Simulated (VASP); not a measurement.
Here is a VASP 6.6.1 calculation.

The input INCAR:

```
SYSTEM = Zr2Si4GePd
  PREC = Accurate
  ENCUT = 500
  EDIFF = 1E-6
  ISMEAR = 0
  SIGMA = 0.2
  LREAL = .FALSE.
  LASPH = .TRUE.
  NELM = 120
  ALGO = Normal
  ISIF = 2
  LWAVE = .FALSE.
  LCHARG = .FALSE.
  GGA = PE
  NBANDS = 42
  GGA_COMPAT = .FALSE.
```

KPOINTS

```
Automatic mesh
0
G
  6 6 1
  0 0 0
```

File POSCAR:

```
Zr2Si4GePd
1.0
    3.0076751237      0.0000000000      0.0000000000
    0.0000000000      3.0076751237      0.0000000000
    0.0000000000      0.0000000000     14.9327560497
Zr Si Ge Pd
2 4 1 1
Direct
    0.0000000000      0.0000000000      0.5031335220
    0.0000000000      0.0000000000      0.7621037743
    0.5000000000      0.5000000000      0.1044582815
    0.5000000000      0.5000000000      0.3700812109
    0.5000000000      0.5000000000      0.6317984554
    0.5000000000      0.5000000000      0.8919844782
    0.0000000000      0.0000000000      0.2431038897
    0.0000000000      0.0000000000     -0.0066625921
```

Potentials or basis: VASP PAW PBE potentials, release 64 (Zr_sv, Si, Ge_d, Pd).

The run is started by

```sh
$ cat potpaw_PBE.64/Zr_sv/POTCAR potpaw_PBE.64/Si/POTCAR potpaw_PBE.64/Ge_d/POTCAR potpaw_PBE.64/Pd/POTCAR > POTCAR
$ mpirun -np 1 vasp_std > vasp.out
```

Q: Predict the pressure.

A: 0.0 GPa.

Q: What does it give for the largest force?

A: 0.023 eV/Å.

Q: Predict the band gap on the k mesh.

A: Zero (bands 32 and 33 overlap by 1.86 eV).

Forces on the atoms (eV/Å):
```
Zr   0.000  0.000 -0.023
Zr   0.000  0.000  0.004
Si   0.000  0.000  0.010
Si   0.000  0.000 -0.007
Si   0.000  0.000  0.005
Si   0.000  0.000  0.016
Ge   0.000  0.000  0.009
Pd   0.000  0.000 -0.015
```

Caveat: the k points lie up to 0.42 Å⁻¹ apart, too coarse for converged energies and pressures of a metal.

The PBE single point behind this (8 atoms in its input) took 64 s of wall time on one MPI rank of Intel Xeon 8481C. The host was shared with other jobs.
